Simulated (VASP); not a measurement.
# SrO (Fm-3m) in VASP: single point with PBE

Aim: the single point of SrO with PBE.

Everything below comes from runs of VASP 6.6.1. Logs are shortened: lines on timing, memory, paths and dates and some standing lists are left out, and cuts for length are marked.

### 1 The cell of the first run

Symmetry: Fm-3m, No. 225, cubic system. Conventional cell: a = 5.195 Å, b = 5.195 Å, c = 5.195 Å, α = 90.00°, β = 90.00°, γ = 90.00°. Within 3.4 Å of Sr (site symmetry m-3m) lie 6 O at 2.60 Å. Within 3.4 Å of O (site symmetry m-3m) lie 6 Sr at 2.60 Å.

### 2 Single point, PBE

Input file INCAR:

```
PREC     = Accurate       # precision mode
ENCUT    = 600            # plane-wave cutoff, eV
EDIFF    = 1E-6           # SCF threshold, eV
ISMEAR   = 0              # smearing method
SIGMA    = 0.02           # smearing width, eV
LREAL    = F              # projectors in reciprocal space
LASPH    = T              # aspherical terms in the spheres
NELM     = 120            # most SCF steps
ALGO     = Normal         # electronic algorithm
ISIF     = 2              # what is computed and relaxed
LWAVE    = F              # write WAVECAR
LCHARG   = F              # write CHGCAR
GGA      = PE             # functional
NBANDS   = 24             # bands
GGA_COMPAT= F
```

Input file KPOINTS:

```
regular mesh
0
Gamma
  6 6 6
```

Input file POSCAR:

```
SrO
1.0
    3.6734772213      0.0000000000      0.0000000000
    0.0000000000      3.6734772213      0.0000000000
    0.0000000000      0.0000000000      5.1950812895
Sr O
2 2
Direct
    0.0000000000      0.0000000000      0.0000000000
    0.5000000000      0.5000000000      0.5000000000
    0.5000000000      0.5000000000      0.0000000000
    0.0000000000      1.0000000000      0.5000000000
```

Potentials or basis: VASP PAW PBE potentials, release 64 (Sr_sv, O).

The run is started by

```sh
> cat potpaw_PBE.64/Sr_sv/POTCAR potpaw_PBE.64/O/POTCAR > POTCAR
> mpirun -np 1 vasp_std > vasp.out
```

OUTCAR:

```text
PREC = Accurate
   ENCUT = 600
   EDIFF = 1E-6
   ISMEAR = 0
   LREAL = F
   LASPH = T
   NELM = 120
   ISIF = 2
   GGA = PE

 ion  position               nearest neighbor table
   1  0.000  0.000  0.000-   4 2.60   4 2.60   3 2.60   3 2.60   3 2.60   3 2.60   2 3.67   2 3.67
                             2 3.67   2 3.67   2 3.67   2 3.67   2 3.67   2 3.67
   2  0.500  0.500  0.500-   3 2.60   3 2.60   4 2.60   4 2.60   4 2.60   4 2.60   1 3.67   1 3.67
                             1 3.67   1 3.67   1 3.67   1 3.67   1 3.67   1 3.67
   3  0.500  0.500  0.000-   2 2.60   2 2.60   1 2.60   1 2.60   1 2.60   1 2.60
   4  0.000  0.000  0.500-   1 2.60   1 2.60   2 2.60   2 2.60   2 2.60   2 2.60

  LATTYP: Found a simple tetragonal cell.
 ALAT       =     3.6734772213
 C/A-ratio  =     1.4142135575

  Lattice vectors:

 A1 = (   3.6734772213,   0.0000000000,   0.0000000000)
 A2 = (   0.0000000000,   3.6734772213,   0.0000000000)
 A3 = (   0.0000000000,   0.0000000000,   5.1950812895)

Analysis of symmetry for initial positions (statically):
=====================================================================
 Subroutine PRICEL returns following result:

  LATTYP: Found a face centered cubic cell.
 ALAT       =     5.1950812985

  Lattice vectors:

 A1 = (  -1.8367386107,  -1.8367386107,  -2.5975406447)
 A2 = (   1.8367386107,  -1.8367386107,  -2.5975406448)
 A3 = (   0.0000000000,  -3.6734772213,   0.0000000000)

   2 primitive cells build up your supercell.

 Routine SETGRP: Setting up the symmetry group for a
 simple tetragonal supercell.

 Subroutine GETGRP returns: Found 16 space group operations
 (whereof 16 operations were pure point group operations)
 out of a pool of 16 trial point group operations.

The static configuration has the point symmetry D_4h.

Analysis of symmetry for dynamics (positions and initial velocities):
=====================================================================
 Subroutine PRICEL returns following result:

  LATTYP: Found a face centered cubic cell.
 ALAT       =     5.1950812985

  Lattice vectors:

 A1 = (  -1.8367386107,  -1.8367386107,  -2.5975406447)
 A2 = (   1.8367386107,  -1.8367386107,  -2.5975406448)
 A3 = (   0.0000000000,  -3.6734772213,   0.0000000000)

   2 primitive cells build up your supercell.

 Routine SETGRP: Setting up the symmetry group for a
 simple tetragonal supercell.

 Subroutine GETGRP returns: Found 16 space group operations
 (whereof 16 operations were pure point group operations)
 out of a pool of 16 trial point group operations.

The dynamic configuration has the point symmetry D_4h.

 Subroutine INISYM returns: Found 16 space group operations
 (whereof 16 operations are pure point group operations),
 and found     2 'primitive' translations

----------------------------------------------------------------------------------------

                                     Primitive cell

  volume of cell :      35.0523

  direct lattice vectors                    reciprocal lattice vectors
    -1.836738611 -1.836738611 -2.597540645    -0.272221642  0.000000000 -0.192489770
     1.836738611 -1.836738611 -2.597540645     0.272221642  0.000000000 -0.192489770
     0.000000000 -3.673477221  0.000000000     0.000000000 -0.272221642  0.192489770

  length of vectors
     3.673477215  3.673477215  3.673477221     0.333402060  0.333402060  0.333402060

  position of ions in fractional coordinates (direct lattice)
     0.000000000  0.000000000  0.000000000
     0.500000000  0.500000000  0.500000000

  ion indices of the primitive-cell ions
   primitive index   ion index
                 1           1
                 2           4

----------------------------------------------------------------------------------------

 KPOINTS: regular mesh

Automatic generation of k-mesh.
 Grid dimensions read from file:
 generate k-points for:    6    6    6

 Generating k-lattice:

  Cartesian coordinates                     Fractional coordinates (reciprocal lattice)
     0.045370274  0.000000000  0.000000000     0.166666667  0.000000000  0.000000000
     0.000000000  0.045370274  0.000000000     0.000000000  0.166666667  0.000000000
     0.000000000  0.000000000  0.032081628     0.000000000  0.000000000  0.166666667

  Length of vectors
     0.045370274  0.045370274  0.032081628

  Shift w.r.t. Gamma in fractional coordinates (k-lattice)
     0.000000000  0.000000000  0.000000000

 Subroutine IBZKPT returns following result:
 ===========================================

 Found     40 irreducible k-points:

 Following reciprocal coordinates:
            Coordinates               Weight
  0.000000  0.000000  0.000000      1.000000
  0.166667  0.000000  0.000000      4.000000
  0.333333  0.000000  0.000000      4.000000
  0.500000  0.000000  0.000000      2.000000
  0.166667  0.166667  0.000000      4.000000
  0.333333  0.166667  0.000000      8.000000
[... 16 lines left out ...]
  0.333333  0.000000  0.333333      8.000000
  0.500000  0.000000  0.333333      4.000000
 [... further k-points ...]
   k-points           NKPTS =     40   k-points in BZ     NKDIM =     40   number of bands    NBANDS=     24
   number of dos      NEDOS =    301   number of ions     NIONS =      4
   total plane-waves  NPLWV =  37800
   dimension x,y,z NGX =    30 NGY =   30 NGZ =   42
   dimension x,y,z NGXF=    60 NGYF=   60 NGZF=   84
   ions per type =               2   2
   NGX,Y,Z   is equivalent  to a cutoff of  13.58, 13.58, 13.44 a.u.
   NGXF,Y,Z  is equivalent  to a cutoff of  27.15, 27.15, 26.88 a.u.
 SYSTEM =  unknown system
   PREC   = accura    normal or accurate (medium, high low for compatibility)
   ISTART =      0    job   : 0-new  1-cont  2-samecut
   ICHARG =      2    charge: 1-file 2-atom 10-const
   ISPIN  =      1    spin polarized calculation?
   LNONCOLLINEAR =      F non collinear calculations
   LSORBIT =      F    spin-orbit coupling
   LASPH  =      T    aspherical Exc in radial PAW
   ENCUT  =  600.0 eV  44.10 Ry    6.64 a.u.   7.34  7.34 10.38*2*pi/ulx,y,z
   NELM   =    120;   NELMIN=  2; NELMDL= -5     # of ELM steps
   EDIFF  = 0.1E-05   stopping-criterion for ELM
   LREAL  =      F    real-space projection
   EDIFFG = 0.1E-04   stopping-criterion for IOM
   NSW    =      0    number of steps for IOM
   IBRION =     -1    ionic relax: 0-MD 1-quasi-New 2-CG
   NFREE  =      0    steps in history (QN), initial steepest desc. (CG)
   ISIF   =      2    stress and relaxation
   ISYM   =      2    0-nonsym 1-usesym 2-fastsym
   POTIM  = 0.5000    time-step for ionic-motion
   TEBEG  =    0.0;   TEEND  =   0.0 temperature during run
   PSTRESS=    0.0 pullay stress
   NELECT =      32.0000    total number of electrons
   NUPDOWN=      -1.0000    fix difference up-down
   EMIN   =  10.00;   EMAX   =-10.00  energy-range for DOS
   EFERMI =   0.00;   METHOD = LEGACY
   ISMEAR =     0;   SIGMA  =   0.02  broadening in eV -4-tet -1-fermi 0-gaus
   EFERMI_NEDOS =   21; number of points for ismear=-14 and -15
   IALGO  =     38    algorithm
   IMIX   =      4    mixing-type and parameters
     AMIX     =   0.40;   BMIX     =  1.00
     AMIX_MAG =   1.60;   BMIX_MAG =  1.00
  volume/ion in A,a.u.               =      17.53       118.27
  Fermi-wavevector in a.u.,A,eV,Ry     =   1.260499  2.381998 21.617719  1.588857
  Thomas-Fermi vector in A             =   2.394005
   LORBIT       =      0    0 simple, 1 ext, 2 COOP (PROOUT), +10 PAW based schemes
   GGA     = PE    functional components
   LHFCALC =     F    Hartree Fock is set to
   AEXX    =    0.0000 exact exchange contribution
   IVDW    =     0    specifies the selected vdW correction
   LEPSILON=     F    determine dielectric tensor
   LRPA    =     F    only Hartree local field effects (RPA)
 non-spin polarized calculation
 Gauss-broadening in eV      SIGMA  =   0.02
  energy-cutoff  :      600.00
  volume of cell :       70.10
 maximum number of plane-waves:      2373
 NGX is ok and might be reduce to    30

 number of electron      31.9999987 magnetization

 Free energy of the ion-electron system (eV)
  ---------------------------------------------------
  ext. energy  EPLUGINS =         0.00000000
  ---------------------------------------------------
  free energy    TOTEN  =       -24.11258796 eV

  energy without entropy =      -24.11258796  energy(sigma->0) =      -24.11258796

 E-fermi :   1.7063     XC(G=0):  -9.8818

 val. band max:        1.5193980695   @ k =   0.0000   0.0000   0.0000
 cond. band min:       4.8002613693   @ k =   0.5000   0.5000   0.0000
 fundamental gap:      3.2808632998
 Fermi energy:         1.7063251025

 k-point     1 :       0.0000    0.0000    0.0000
  band No.  band energies     occupation
      1     -30.9793      2.00000
      2     -30.8238      2.00000
      3     -13.5318      2.00000
      4     -13.5146      2.00000
      5     -13.4925      2.00000
      6     -12.9787      2.00000
[... 16 lines left out ...]
     23       9.7603      0.00000
     24       9.7603      0.00000

 k-point     2 :       0.1667    0.0000    0.0000
  band No.  band energies     occupation
      1     -30.9589      2.00000
      2     -30.8238      2.00000
      3     -13.9861      2.00000
      4     -13.9418      2.00000
      5     -13.4472      2.00000
      6     -12.9361      2.00000
[... 16 lines left out ...]
     23      10.0629      0.00000
     24      10.0899      0.00000

 k-point     3 :       0.3333    0.0000    0.0000
  band No.  band energies     occupation
      1     -30.9100      2.00000
      2     -30.8316      2.00000
      3     -14.4878      2.00000
      4     -14.4503      2.00000
      5     -13.2682      2.00000
      6     -12.8329      2.00000
[... 16 lines left out ...]
     23      10.2444      0.00000
     24      10.8928      0.00000

 k-point     4 :       0.5000    0.0000    0.0000
  band No.  band energies     occupation
      1     -30.8604      2.00000
      2     -30.8604      2.00000
      3     -14.6631      2.00000
      4     -14.6631      2.00000
      5     -13.0388      2.00000
      6     -13.0388      2.00000
[... 16 lines left out ...]
     23      10.0296      0.00000
     24      10.0296      0.00000

 k-point     5 :       0.1667    0.1667    0.0000
  band No.  band energies     occupation
      1     -30.9400      2.00000
      2     -30.8228      2.00000
      3     -14.0897      2.00000
      4     -14.0857      2.00000
      5     -13.3862      2.00000
      6     -13.1185      2.00000
[... 16 lines left out ...]
     23       9.7475      0.00000
     24      10.1186      0.00000

 k-point     6 :       0.3333    0.1667    0.0000
  band No.  band energies     occupation
      1     -30.8954      2.00000
      2     -30.8274      2.00000
      3     -14.3775      2.00000
      4     -14.3618      2.00000
      5     -13.2258      2.00000
      6     -13.0692      2.00000
[... 16 lines left out ...]
     23      10.0623      0.00000
     24      10.8611      0.00000
[... 379 lines left out ...]
 k-point    21 :       0.0000    0.0000    0.3333
  band No.  band energies     occupation
      1     -30.9400      2.00000
      2     -30.8622      2.00000
      3     -14.2226      2.00000
      4     -14.0897      2.00000
      5     -12.8972      2.00000
      6     -12.8972      2.00000
[... 16 lines left out ...]
     23      10.1186      0.00000
     24      10.9804      0.00000

 k-point    22 :       0.1667    0.0000    0.3333
  band No.  band energies     occupation
      1     -30.9245      2.00000
      2     -30.8570      2.00000
      3     -14.4370      2.00000
      4     -14.3466      2.00000
      5     -12.9416      2.00000
      6     -12.8644      2.00000
[... 16 lines left out ...]
     23      10.4850      0.00000
     24      10.6870      0.00000

 k-point    23 :       0.3333    0.0000    0.3333
  band No.  band energies     occupation
      1     -30.8894      2.00000
      2     -30.8502      2.00000
      3     -14.7924      2.00000
      4     -14.7518      2.00000
      5     -12.8888      2.00000
      6     -12.7894      2.00000
[... 16 lines left out ...]
     23      10.5625      0.00000
     24      10.6552      0.00000

 k-point    24 :       0.5000    0.0000    0.3333
  band No.  band energies     occupation
      1     -30.8593      2.00000
      2     -30.8593      2.00000
      3     -14.9353      2.00000
      4     -14.9353      2.00000
      5     -12.7833      2.00000
      6     -12.7833      2.00000
[... 16 lines left out ...]
     23      10.4953      0.00000
     24      10.4953      0.00000

 [... further k-points ...]
[... 5 lines left out ...]
  --------------------------------------------------------------------------------------
  -------------------------------------------------------------------------------------
  Total        0.1709453      0.1709453      0.1708530      0.0000000     -0.0000000      0.0000000
  in kB        3.9067960      3.9067960      3.9046868      0.0000000     -0.0000000      0.0000000
  external PRESSURE =       3.9060930 kB  Pullay stress =       0.0000000 kB

 VOLUME and BASIS-vectors are now :
 -----------------------------------------------------------------------------
  energy-cutoff  :      600.00
  volume of cell :       70.10
      direct lattice vectors                 reciprocal lattice vectors
     3.673477221  0.000000000  0.000000000     0.272221642  0.000000000  0.000000000
     0.000000000  3.673477221  0.000000000     0.000000000  0.272221642  0.000000000
     0.000000000  0.000000000  5.195081290     0.000000000  0.000000000  0.192489770

 POSITION                                       TOTAL-FORCE (eV/Angst)
 -----------------------------------------------------------------------------------
      0.00000      0.00000      0.00000         0.000000      0.000000     -0.000000
      1.83674      1.83674      2.59754         0.000000      0.000000      0.000000
      1.83674      1.83674      0.00000        -0.000000     -0.000000     -0.000000
      0.00000      0.00000      2.59754         0.000000      0.000000     -0.000000
 -----------------------------------------------------------------------------------
    total drift:                                0.000000      0.000000     -0.000000

  FREE ENERGIE OF THE ION-ELECTRON SYSTEM (eV)
  ---------------------------------------------------
  free  energy   TOTEN  =       -24.1125879562 eV

  energy  without entropy=      -24.1125879562  energy(sigma->0) =      -24.11258796
```

Wall time 85 s (1 thread of Intel Xeon 8481C, shared host); peak memory 0.23 GiB.

What came out:

```yaml
Free_energy: -24.1126 eV
Pressure: 0.4 GPa
Band_gap_on_the_k_mesh: 3.28 eV
```

A k mesh can miss the band edges.
